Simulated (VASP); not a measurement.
# ZrSnS4 (an interface model) in VASP: single point with LDA

Aim: the single point of ZrSnS4 (an interface model) with LDA.

Everything below comes from runs of VASP 6.6.1. Logs are shortened: lines on timing, memory, paths and dates and some standing lists are left out, and cuts for length are marked.

## (1) The cell of the first run

The cell holds layers of an interface, 6 atoms: a = 3.612 Å, b = 3.612 Å, c = 23.860 Å, α = 90.00°, β = 90.00°, γ = 120.00°.

## (2) Single point, LDA

File INCAR:

```
SYSTEM = ZrSnS4
PREC = Accurate
ENCUT = 400
EDIFF = 1E-6
ISMEAR = 0
SIGMA = 0.04
LREAL = .FALSE.
LASPH = .TRUE.
NELM = 120
ALGO = Normal
ISIF = 2
LWAVE = .FALSE.
LCHARG = .FALSE.
LDIPOL = .TRUE.
IDIPOL = 3
DIPOL = 0.5 0.5 0.501
NBANDS = 34
GGA_COMPAT = .FALSE.
NELMDL = -8
```

File KPOINTS:

```
regular mesh
0
G
  12 12 1
  0 0 0
```

File POSCAR:

```
ZrSnS4
1.0
    3.6115443769      0.0000000000      0.0000000000
   -1.8057721885      3.1276891773      0.0000000000
    0.0000000000      0.0000000000     23.8600000000
S Sn Zr
4 1 1
Direct
    0.3333333333      0.6666666667      0.3172031410
    0.6666666667      0.3333333333      0.4405411559
    0.0000000000      0.0000000000      0.5620189078
    0.3333333333      0.6666666667      0.6827202281
    0.0000000000      0.0000000000      0.3787662784
    0.6666666667      0.3333333333      0.6225222921
```

Potentials or basis: VASP PAW LDA potentials, release 64 (S, Sn_d, Zr_sv).

Started as:

```sh
$ cat potpaw_LDA.64/S/POTCAR potpaw_LDA.64/Sn_d/POTCAR potpaw_LDA.64/Zr_sv/POTCAR > POTCAR
$ mpirun -np 1 vasp_std > vasp.out
```

OUTCAR:

```text
SYSTEM = ZrSnS4
   PREC = Accurate
   ENCUT = 400
   EDIFF = 1E-6
   ISMEAR = 0
   LREAL = .FALSE.
   LASPH = .TRUE.
   NELM = 120
   ISIF = 2
   NELMDL = -8

 ion  position               nearest neighbor table
   1  0.333  0.667  0.317-   5 2.55   5 2.55   5 2.55
   2  0.667  0.333  0.441-   5 2.55   5 2.55   5 2.55
   3  0.000  0.000  0.562-   6 2.54   6 2.54   6 2.54
   4  0.333  0.667  0.683-   6 2.53   6 2.53   6 2.53
   5  0.000  0.000  0.379-   1 2.55   1 2.55   1 2.55   2 2.55   2 2.55   2 2.55
   6  0.667  0.333  0.623-   4 2.53   4 2.53   4 2.53   3 2.54   3 2.54   3 2.54

  LATTYP: Found a hexagonal cell.
 ALAT       =     3.6115443769
 C/A-ratio  =     6.6065919479

  Lattice vectors:

 A1 = (   3.6115443769,   0.0000000000,   0.0000000000)
 A2 = (  -1.8057721885,   3.1276891773,   0.0000000000)
 A3 = (   0.0000000000,   0.0000000000,  23.8600000000)

Analysis of symmetry for initial positions (statically):
=====================================================================
 Subroutine PRICEL returns:
 Original cell was already a primitive cell.

 Routine SETGRP: Setting up the symmetry group for a
 hexagonal supercell.

 Subroutine GETGRP returns: Found  6 space group operations
 (whereof  6 operations were pure point group operations)
 out of a pool of 24 trial point group operations.

The static configuration has the point symmetry C_3v.

Analysis of symmetry for dynamics (positions and initial velocities):
=====================================================================
 Subroutine PRICEL returns:
 Original cell was already a primitive cell.

 Routine SETGRP: Setting up the symmetry group for a
 hexagonal supercell.

 Subroutine GETGRP returns: Found  6 space group operations
 (whereof  6 operations were pure point group operations)
 out of a pool of 24 trial point group operations.

The dynamic configuration has the point symmetry C_3v.

 Subroutine INISYM returns: Found  6 space group operations
 (whereof  6 operations are pure point group operations),
 and found     1 'primitive' translations

----------------------------------------------------------------------------------------

                                     Primitive cell

  volume of cell :     269.5175

  direct lattice vectors                    reciprocal lattice vectors
     3.611544377  0.000000000  0.000000000     0.276889855  0.159862433  0.000000000
    -1.805772188  3.127689177  0.000000000     0.000000000  0.319724865  0.000000000
     0.000000000  0.000000000 23.860000000     0.000000000  0.000000000  0.041911148

  length of vectors
     3.611544377  3.611544377 23.860000000     0.319724865  0.319724865  0.041911148

  position of ions in fractional coordinates (direct lattice)
     0.333333333  0.666666667  0.317203141
     0.666666667  0.333333333  0.440541156
     0.000000000  0.000000000  0.562018908
     0.333333333  0.666666667  0.682720228
     0.000000000  0.000000000  0.378766278
     0.666666667  0.333333333  0.622522292

  ion indices of the primitive-cell ions
   primitive index   ion index
                 1           1
                 2           2
                 3           3
                 4           4
                 5           5
                 6           6

----------------------------------------------------------------------------------------

 KPOINTS: regular mesh

Automatic generation of k-mesh.
 Grid dimensions read from file:
 generate k-points for:   12   12    1

 Generating k-lattice:

  Cartesian coordinates                     Fractional coordinates (reciprocal lattice)
     0.023074155  0.013321869  0.000000000     0.083333333 -0.000000000  0.000000000
     0.000000000  0.026643739  0.000000000     0.000000000  0.083333333  0.000000000
     0.000000000  0.000000000  0.041911148     0.000000000  0.000000000  1.000000000

  Length of vectors
     0.026643739  0.026643739  0.041911148

  Shift w.r.t. Gamma in fractional coordinates (k-lattice)
     0.000000000  0.000000000  0.000000000

 Subroutine IBZKPT returns following result:
 ===========================================

 Found     19 irreducible k-points:

 Following reciprocal coordinates:
            Coordinates               Weight
  0.000000  0.000000  0.000000      1.000000
  0.083333  0.000000  0.000000      6.000000
  0.166667  0.000000  0.000000      6.000000
  0.250000  0.000000  0.000000      6.000000
  0.333333  0.000000  0.000000      6.000000
  0.416667 -0.000000  0.000000      6.000000
[... 11 lines left out ...]
  0.333333  0.250000  0.000000     12.000000
  0.333333  0.333333  0.000000      2.000000
   k-points           NKPTS =     19   k-points in BZ     NKDIM =     19   number of bands    NBANDS=     34
   number of dos      NEDOS =    301   number of ions     NIONS =      6
   total plane-waves  NPLWV =  92160
   dimension x,y,z NGX =    24 NGY =   24 NGZ =  160
   dimension x,y,z NGXF=    48 NGYF=   48 NGZF=  320
   ions per type =               4   1   1
   NGX,Y,Z   is equivalent  to a cutoff of  11.05, 11.05, 11.15 a.u.
   NGXF,Y,Z  is equivalent  to a cutoff of  22.10, 22.10, 22.30 a.u.
 SYSTEM =  ZrSnS4
   PREC   = accura    normal or accurate (medium, high low for compatibility)
   ISTART =      0    job   : 0-new  1-cont  2-samecut
   ICHARG =      2    charge: 1-file 2-atom 10-const
   ISPIN  =      1    spin polarized calculation?
   LNONCOLLINEAR =      F non collinear calculations
   LSORBIT =      F    spin-orbit coupling
   LASPH  =      T    aspherical Exc in radial PAW
   ENCUT  =  400.0 eV  29.40 Ry    5.42 a.u.   5.89  5.89 38.91*2*pi/ulx,y,z
   NELM   =    120;   NELMIN=  2; NELMDL= -8     # of ELM steps
   EDIFF  = 0.1E-05   stopping-criterion for ELM
   LREAL  =      F    real-space projection
   EDIFFG = 0.1E-04   stopping-criterion for IOM
   NSW    =      0    number of steps for IOM
   IBRION =     -1    ionic relax: 0-MD 1-quasi-New 2-CG
   NFREE  =      0    steps in history (QN), initial steepest desc. (CG)
   ISIF   =      2    stress and relaxation
   ISYM   =      2    0-nonsym 1-usesym 2-fastsym
   POTIM  = 0.5000    time-step for ionic-motion
   TEBEG  =    0.0;   TEEND  =   0.0 temperature during run
   PSTRESS=    0.0 pullay stress
   NELECT =      50.0000    total number of electrons
   NUPDOWN=      -1.0000    fix difference up-down
   EMIN   =  10.00;   EMAX   =-10.00  energy-range for DOS
   EFERMI =   0.00;   METHOD = LEGACY
   ISMEAR =     0;   SIGMA  =   0.04  broadening in eV -4-tet -1-fermi 0-gaus
   EFERMI_NEDOS =   21; number of points for ismear=-14 and -15
   IALGO  =     38    algorithm
   IMIX   =      4    mixing-type and parameters
     AMIX     =   0.40;   BMIX     =  1.00
     AMIX_MAG =   1.60;   BMIX_MAG =  1.00
  volume/ion in A,a.u.               =      44.92       303.13
  Fermi-wavevector in a.u.,A,eV,Ry     =   0.933690  1.764417 11.861235  0.871776
  Thomas-Fermi vector in A             =   2.060417
   LORBIT       =      0    0 simple, 1 ext, 2 COOP (PROOUT), +10 PAW based schemes
   GGA     = CA    functional components
   LHFCALC =     F    Hartree Fock is set to
   AEXX    =    0.0000 exact exchange contribution
   IVDW    =     0    specifies the selected vdW correction
   LEPSILON=     F    determine dielectric tensor
   LRPA    =     F    only Hartree local field effects (RPA)
 non-spin polarized calculation
 Gauss-broadening in eV      SIGMA  =   0.04
  energy-cutoff  :      400.00
  volume of cell :      269.52
 maximum number of plane-waves:      4924
 NGX is ok and might be reduce to    24
   NGX = 11   NGY = 11   NGZ = 77

 dipolmoment           0.000000      0.000000      0.001297 electrons x Angstroem

 number of electron      49.9999995 magnetization

 dipolmoment           0.000000      0.000000     -0.005303 electrons x Angstroem

 Free energy of the ion-electron system (eV)
  ---------------------------------------------------
  ext. energy  EPLUGINS =         0.00000000
  ---------------------------------------------------
  free energy    TOTEN  =       -38.30670105 eV

  energy without entropy =      -38.30670105  energy(sigma->0) =      -38.30670105

 E-fermi :  -0.6198     XC(G=0):  -5.3482

 val. band max:       -0.9538630271   @ k =   0.0000   0.0000   0.0000
 cond. band min:      -0.0688597922   @ k =   0.5000   0.0000   0.0000
 fundamental gap:      0.8850032349
 Fermi energy:        -0.6197886773

 k-point     1 :       0.0000    0.0000    0.0000
  band No.  band energies     occupation
      1     -49.4137      2.00000
      2     -27.6738      2.00000
      3     -27.4953      2.00000
      4     -27.4953      2.00000
      5     -21.9978      2.00000
      6     -21.9978      2.00000
[... 26 lines left out ...]
     33       4.3930      0.00000
     34       4.3953      0.00000

 k-point     2 :       0.0833    0.0000    0.0000
  band No.  band energies     occupation
      1     -49.4121      2.00000
      2     -27.6689      2.00000
      3     -27.5177      2.00000
      4     -27.5000      2.00000
      5     -22.0026      2.00000
      6     -21.9929      2.00000
[... 26 lines left out ...]
     33       4.3196      0.00000
     34       4.3621      0.00000

 k-point     3 :       0.1667    0.0000    0.0000
  band No.  band energies     occupation
      1     -49.4075      2.00000
      2     -27.6558      2.00000
      3     -27.5780      2.00000
      4     -27.5129      2.00000
      5     -22.0173      2.00000
      6     -21.9807      2.00000
[... 26 lines left out ...]
     33       4.4666      0.00000
     34       4.7822      0.00000
[... 519 lines left out ...]
 k-point    18 :       0.3333    0.2500    0.0000
  band No.  band energies     occupation
      1     -49.3866      2.00000
      2     -27.7580      2.00000
      3     -27.6635      2.00000
      4     -27.5935      2.00000
      5     -22.0451      2.00000
      6     -21.9987      2.00000
[... 26 lines left out ...]
     33       5.2385      0.00000
     34       6.0118      0.00000

 k-point    19 :       0.3333    0.3333    0.0000
  band No.  band energies     occupation
      1     -49.3857      2.00000
      2     -27.7177      2.00000
      3     -27.7170      2.00000
      4     -27.5914      2.00000
      5     -22.0228      2.00000
      6     -22.0223      2.00000
[... 26 lines left out ...]
     33       5.1448      0.00000
     34       6.3853      0.00000

------------------------ aborting loop because EDIFF is reached ----------------------------------------

 vacuum level on the upper side and lower side of the slab       (xc-potential included)        -0.193        -0.126

  FORCE on cell =-STRESS in cart. coord.  units (eV):
  Direction    XX          YY          ZZ          XY          YZ          ZX
  --------------------------------------------------------------------------------------
  -------------------------------------------------------------------------------------
  Total        0.0651261      0.0651261      0.0118433     -0.0000000      0.0000000      0.0000000
  in kB        0.3871493      0.3871493      0.0704036     -0.0000000      0.0000000      0.0000000
  external PRESSURE =       0.2815674 kB  Pullay stress =       0.0000000 kB

 VOLUME and BASIS-vectors are now :
 -----------------------------------------------------------------------------
  energy-cutoff  :      400.00
  volume of cell :      269.52
      direct lattice vectors                 reciprocal lattice vectors
     3.611544377  0.000000000  0.000000000     0.276889855  0.159862433  0.000000000
    -1.805772188  3.127689177  0.000000000     0.000000000  0.319724865  0.000000000
     0.000000000  0.000000000 23.860000000     0.000000000  0.000000000  0.041911148

 POSITION                                       TOTAL-FORCE (eV/Angst)
 -----------------------------------------------------------------------------------
     -0.00000      2.08513      7.56847         0.000000     -0.000000     -0.007044
      1.80577      1.04256     10.51131         0.000000      0.000000      0.005443
      0.00000      0.00000     13.40977         0.000000     -0.000000     -0.018531
     -0.00000      2.08513     16.28970        -0.000000     -0.000000      0.016203
      0.00000      0.00000      9.03736        -0.000000     -0.000000     -0.001123
      1.80577      1.04256     14.85338        -0.000000      0.000000      0.005051
 -----------------------------------------------------------------------------------
    total drift:                               -0.000000     -0.000000     -0.000048

  FREE ENERGIE OF THE ION-ELECTRON SYSTEM (eV)
  ---------------------------------------------------
  free  energy   TOTEN  =       -38.3067010533 eV

  energy  without entropy=      -38.3067010533  energy(sigma->0) =      -38.30670105

 vacuum level on the upper side and lower side of the slab         5.458         5.517
```

Run time: 5.6 min. Hardware: 1 thread of Intel Xeon (Emerald Rapids), shared host; peak memory 0.3 GiB.

Results:

```yaml
Free_energy: -38.3067 eV
Largest_force: 0.019 eV/Å
Band_gap_on_the_k_mesh: 0.89 eV (least direct gap 1.45 eV)
```

Forces on the atoms (eV/Å):
```
S    0.000  0.000 -0.007
S    0.000  0.000  0.005
S    0.000  0.000 -0.019
S    0.000  0.000  0.016
Sn   0.000  0.000 -0.001
Zr   0.000  0.000  0.005
```

Caveat: spin-orbit coupling is left out, which moves the levels of the heavy elements.
